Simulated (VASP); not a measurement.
# Ta (Im-3m) in VASP: a series of runs

Runs on Ta. Level: PBE. Tasks: single point.

All numbers are computed with VASP 6.6.1; they aren't measurements. Logs are shortened: lines on timing, memory, paths and dates and some standing lists are left out, and cuts for length are marked.

### Step 1. The cell of the first run

It takes space group Im-3m (No. 229, cubic). The conventional cell has a = 3.304 Å, b = 3.304 Å, c = 3.304 Å, α = 90.00°, β = 90.00°, γ = 90.00°. Ta (site symmetry m-3m) has 14 Ta at 2.86 to 3.30 Å within 3.8 Å.

### Step 2. Single point, PBE

Contents of INCAR:

```
SYSTEM = Ta
PREC = Accurate
ENCUT = 500
EDIFF = 1E-6
ISMEAR = -1
SIGMA = 0.1
LREAL = .FALSE.
LASPH = .TRUE.
NELM = 120
ALGO = Normal
ISIF = 2
LWAVE = .FALSE.
LCHARG = .FALSE.
GGA = PE
NBANDS = 12
GGA_COMPAT = .FALSE.
```

Contents of KPOINTS:

```
Automatic mesh
0
G
  20 20 20
  0 0 0
```

Contents of POSCAR:

```
Ta
1.0
    1.6518582178      1.6518582178      1.6518582178
   -1.6518582178      1.6518582178      1.6518582178
   -1.6518582178     -1.6518582178      1.6518582178
Ta
1
Direct
    0.0000000000      0.0000000000      0.0000000000
```

Potentials or basis: VASP PAW PBE potentials, release 64 (Ta_pv).

Run with:

```sh
$ cat potpaw_PBE.64/Ta_pv/POTCAR > POTCAR
$ mpirun -np 1 vasp_std > vasp.out
```

OUTCAR:

```text
SYSTEM = Ta
   PREC = Accurate
   ENCUT = 500
   EDIFF = 1E-6
   ISMEAR = -1
   LREAL = .FALSE.
   LASPH = .TRUE.
   NELM = 120
   ISIF = 2
   GGA = PE

 ion  position               nearest neighbor table
   1  0.000  0.000  0.000-

  LATTYP: Found a body centered cubic cell.
 ALAT       =     3.3037164356

  Lattice vectors:

 A1 = (   1.6518582178,  -1.6518582178,  -1.6518582178)
 A2 = (   1.6518582178,   1.6518582178,   1.6518582178)
 A3 = (  -1.6518582178,  -1.6518582178,   1.6518582178)

Analysis of symmetry for initial positions (statically):
=====================================================================
 Subroutine PRICEL returns:
 Original cell was already a primitive cell.

 Routine SETGRP: Setting up the symmetry group for a
 body centered cubic supercell.

 Subroutine GETGRP returns: Found 48 space group operations
 (whereof 48 operations were pure point group operations)
 out of a pool of 48 trial point group operations.

The static configuration has the point symmetry O_h .

Analysis of symmetry for dynamics (positions and initial velocities):
=====================================================================
 Subroutine PRICEL returns:
 Original cell was already a primitive cell.

 Routine SETGRP: Setting up the symmetry group for a
 body centered cubic supercell.

 Subroutine GETGRP returns: Found 48 space group operations
 (whereof 48 operations were pure point group operations)
 out of a pool of 48 trial point group operations.

The dynamic configuration has the point symmetry O_h .

 Subroutine INISYM returns: Found 48 space group operations
 (whereof 48 operations are pure point group operations),
 and found     1 'primitive' translations

----------------------------------------------------------------------------------------

                                     Primitive cell

  volume of cell :      18.0293

  direct lattice vectors                    reciprocal lattice vectors
     1.651858218  1.651858218  1.651858218     0.302689416  0.000000000  0.302689416
    -1.651858218  1.651858218  1.651858218    -0.302689416  0.302689416  0.000000000
    -1.651858218 -1.651858218  1.651858218     0.000000000 -0.302689416  0.302689416

  length of vectors
     2.861102360  2.861102360  2.861102360     0.428067478  0.428067478  0.428067478

  position of ions in fractional coordinates (direct lattice)
     0.000000000  0.000000000  0.000000000

  ion indices of the primitive-cell ions
[... 74 lines left out ...]
   EDIFF  = 0.1E-05   stopping-criterion for ELM
   LREAL  =      F    real-space projection
[... 7 lines left out ...]
   TEBEG  =    0.0;   TEEND  =   0.0 temperature during run
   PSTRESS=    0.0 pullay stress
   NELECT =      11.0000    total number of electrons
   NUPDOWN=      -1.0000    fix difference up-down
   EMIN   =  10.00;   EMAX   =-10.00  energy-range for DOS
   EFERMI =   0.00;   METHOD = LEGACY
   ISMEAR =    -1;   SIGMA  =   0.10  broadening in eV -4-tet -1-fermi 0-gaus
   EFERMI_NEDOS =   21; number of points for ismear=-14 and -15
   IALGO  =     38    algorithm
   IMIX   =      4    mixing-type and parameters
     AMIX     =   0.40;   BMIX     =  1.00
     AMIX_MAG =   1.60;   BMIX_MAG =  1.00
  volume/ion in A,a.u.               =      18.03       121.67
  Fermi-wavevector in a.u.,A,eV,Ry     =   1.388501  2.623887 26.231160  1.927936
  Thomas-Fermi vector in A             =   2.512621
   LORBIT       =      0    0 simple, 1 ext, 2 COOP (PROOUT), +10 PAW based schemes
   GGA     = PE    functional components
   LHFCALC =     F    Hartree Fock is set to
   AEXX    =    0.0000 exact exchange contribution
   IVDW    =     0    specifies the selected vdW correction
   LEPSILON=     F    determine dielectric tensor
   LRPA    =     F    only Hartree local field effects (RPA)
 non-spin polarized calculation
  energy-cutoff  :      500.00
  volume of cell :       18.03
 maximum number of plane-waves:       470
 NGX is ok and might be reduce to    24

 number of electron      11.0000002 magnetization

 Free energy of the ion-electron system (eV)
  ---------------------------------------------------
  ext. energy  EPLUGINS =         0.00000000
  ---------------------------------------------------
  free energy    TOTEN  =       -11.83189881 eV

  energy without entropy =      -11.78895113  energy(sigma->0) =      -11.81042497

 E-fermi :   5.4864     XC(G=0): -12.6130

 val. band max:        5.4793721681   @ k =   0.3500   0.0500   0.0500
 cond. band min:       5.4906520865   @ k =   0.4000   0.2000   0.1500
 fundamental gap:      0.0112799184
 Fermi energy:         5.4864318547

 k-point     1 :       0.0000    0.0000    0.0000
  band No.  band energies     occupation
      1     -27.5959      2.00000
      2     -27.5959      2.00000
      3     -27.5959      2.00000
      4      -2.4343      2.00000
      5       6.2138      0.00139
      6       6.2138      0.00139
      7       6.2138      0.00139
      8       9.4835      0.00000
      9       9.4835      0.00000
     10      20.4844      0.00000
     11      20.4844      0.00000
     12      20.4844      0.00000
[... 331 lines left out ...]
 k-point    24 :       0.3500    0.1000    0.0000
  band No.  band energies     occupation
      1     -28.3953      2.00000
      2     -27.8590      2.00000
      3     -27.6415      2.00000
      4       0.7679      2.00000
      5       4.5916      1.99974
      6       5.0539      1.97388
      7       8.7759      0.00000
      8      10.1042      0.00000
      9      10.3073      0.00000
     10      19.7641      0.00000
     11      20.1807      0.00000
     12      21.2425      0.00000

 [... further k-points ...]

------------------------ aborting loop because EDIFF is reached ----------------------------------------

  FORCE on cell =-STRESS in cart. coord.  units (eV):
  Direction    XX          YY          ZZ          XY          YZ          ZX
  --------------------------------------------------------------------------------------
  -------------------------------------------------------------------------------------
  Total        0.3536312      0.3536312      0.3536312     -0.0000000      0.0000000      0.0000000
  in kB       31.4255459     31.4255459     31.4255459     -0.0000000      0.0000000      0.0000000
  external PRESSURE =      31.4255459 kB  Pullay stress =       0.0000000 kB

 VOLUME and BASIS-vectors are now :
 -----------------------------------------------------------------------------
  energy-cutoff  :      500.00
  volume of cell :       18.03
      direct lattice vectors                 reciprocal lattice vectors
     1.651858218  1.651858218  1.651858218     0.302689416  0.000000000  0.302689416
    -1.651858218  1.651858218  1.651858218    -0.302689416  0.302689416  0.000000000
    -1.651858218 -1.651858218  1.651858218     0.000000000 -0.302689416  0.302689416

 POSITION                                       TOTAL-FORCE (eV/Angst)
 -----------------------------------------------------------------------------------
      0.00000      0.00000      0.00000         0.000000     -0.000000      0.000000
 -----------------------------------------------------------------------------------
    total drift:                               -0.000000     -0.000000      0.000000

  FREE ENERGIE OF THE ION-ELECTRON SYSTEM (eV)
  ---------------------------------------------------
  free  energy   TOTEN  =       -11.8318988068 eV

  energy  without entropy=      -11.7889511252  energy(sigma->0) =      -11.81042497
```

OSZICAR:

```text
N       E                     dE             d eps       ncg     rms          rms(c)
DAV:   1     0.604467126091E+02    0.60447E+02   -0.59791E+03  6160   0.853E+02
DAV:   2    -0.112884355169E+02   -0.71735E+02   -0.69932E+02  6804   0.240E+02
DAV:   3    -0.122897517848E+02   -0.10013E+01   -0.99370E+00  7332   0.271E+01
DAV:   4    -0.122922836501E+02   -0.25319E-02   -0.25317E-02  6784   0.152E+00
DAV:   5    -0.122922923070E+02   -0.86569E-05   -0.86554E-05  7332   0.832E-02    0.135E+01
DAV:   6    -0.119394380710E+02    0.35285E+00   -0.28429E-01  7208   0.576E+00    0.657E+00
DAV:   7    -0.118326688669E+02    0.10677E+00   -0.25371E-01  7168   0.507E+00    0.382E-01
DAV:   8    -0.118319132567E+02    0.75561E-03   -0.81997E-03  6748   0.715E-01    0.117E-01
DAV:   9    -0.118319059676E+02    0.72891E-05   -0.92818E-05  7200   0.103E-01    0.265E-02
DAV:  10    -0.118318987759E+02    0.71917E-05   -0.31200E-06  6792   0.195E-02    0.303E-03
DAV:  11    -0.118318988068E+02   -0.30962E-07   -0.19055E-07  3828   0.487E-03
   1 F= -.11831899E+02 E0= -.11810425E+02  d E =-.429477E-01
```

Wall time 51 s (1 thread of Intel Xeon (Emerald Rapids), shared host); peak memory 0.18 GiB.

Results:

```yaml
Free_energy: -11.8319 eV
Pressure: 3.1 GPa
Band_gap_on_the_k_mesh: zero (an odd number of electrons rules out a gap without spin polarisation)
```

Caveat: the cell stands under pressure; spin-orbit coupling is left out, which moves the levels of the heavy elements.

### Step 3. Single point, PBE

This run uses another cell than the first one, of 18.30 Å³/atom.

Contents of INCAR:

```
PREC = Accurate
ENCUT = 500
EDIFF = 1E-6
ISMEAR = -1
SIGMA = 0.1
LREAL = False
LASPH = True
NELM = 120
ALGO = Normal
ISIF = 2
LWAVE = False
LCHARG = False
GGA = PE
NBANDS = 12
GGA_COMPAT = False
```

Contents of KPOINTS:

```
regular mesh
0
Gamma
  20 20 20
```

Contents of POSCAR:

```
Ta
1.0
    1.6602010776      1.6602010776      1.6602010776
   -1.6602010776      1.6602010776      1.6602010776
   -1.6602010776     -1.6602010776      1.6602010776
Ta
1
Direct
    0.0000000000      0.0000000000      0.0000000000
```

Potentials or basis: VASP PAW PBE potentials, release 64 (Ta_pv).

Run with:

```sh
$ cat potpaw_PBE.64/Ta_pv/POTCAR > POTCAR
$ mpirun -np 1 vasp_std > vasp.out
```

Wall time 54 s (1 thread of Intel Xeon (Emerald Rapids), shared host); peak memory 0.18 GiB.

It converged, with:

```
Free energy            : -11.8347 eV
Pressure               : 0.1 GPa
Band gap on the k mesh : zero (an odd number of electrons rules out a gap without spin polarisation)
```

Levels at points of the mesh, in eV from the Fermi level:
```
           k point  band 3  band 4  band 5  band 6  band 7  band 8  band 9  band 10
(0.00, 0.00, 0.00)  -33.14   -7.86    0.72    0.72    0.72    3.94    3.94    14.93
(0.50, 0.00, 0.00)  -33.15   -4.32   -1.50    1.51    3.81    4.82    7.63    11.46
(0.50, 0.50, 0.50)  -33.92   -3.72   -3.72    6.70    6.70    6.70    8.50     8.50
```

Caveat: spin-orbit coupling is left out, which moves the levels of the heavy elements.
